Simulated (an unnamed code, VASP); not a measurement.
## ZnSe: VASP beside the unnamed code

```
CELL_PARAMETERS angstrom
0.00000 2.83380 2.77712
2.83380 0.00000 2.77712
2.83380 2.83380 0.00000
ATOMIC_POSITIONS crystal
Zn 0.00000 0.00000 0.00000
Se 0.25000 0.25000 0.25000
```

Change from the starting cell: z stretched by -2 %, ions relaxed.

Alike in both runs: task relaxation of the atoms; functional PBE; k mesh 13 × 13 × 13; occupations fermi-dirac, width 0.02 eV; no spin polarisation.

|  | VASP | unnamed code |
| --- | --- | --- |
| version | VASP 6.6.1 | unnamed code |
| potentials or method | VASP PAW PBE potentials, release 64 (Zn, Se) | plane-wave PAW, scalar-relativistic |
| plane-wave cutoff (eV) | 450 | 420 |
| valence electrons in the cell | 18 | 28 |

|  | VASP | unnamed code | unnamed code less VASP |
| --- | --- | --- | --- |
| gap on the k mesh at the Fermi level, each at its own relaxed structure (eV) | 1.32 | 1.32 | -0.003 |

VASP's potentials hold 18 valence electrons a cell and the unnamed code's 28, so a difference there can come from the potentials and not from the codes. The unnamed code's warnings: stress scf threshold loose.

Noted on VASP's run: the relaxation stopped at its first step, so nothing moved.

Run times:

- unnamed code: 13 s of wall time on 1 thread of an Intel Xeon Platinum 8488C (Sapphire Rapids), started by `dft run input.yaml --threads 1 --pin off --max-ram 3072MiB --backend cpu --events-out ev --progress --plain --runs-dir out`.

Each run was timed once on a host shared with other jobs, which can slow it. The unnamed code's time covers its whole relaxation. The unnamed code was a development build.
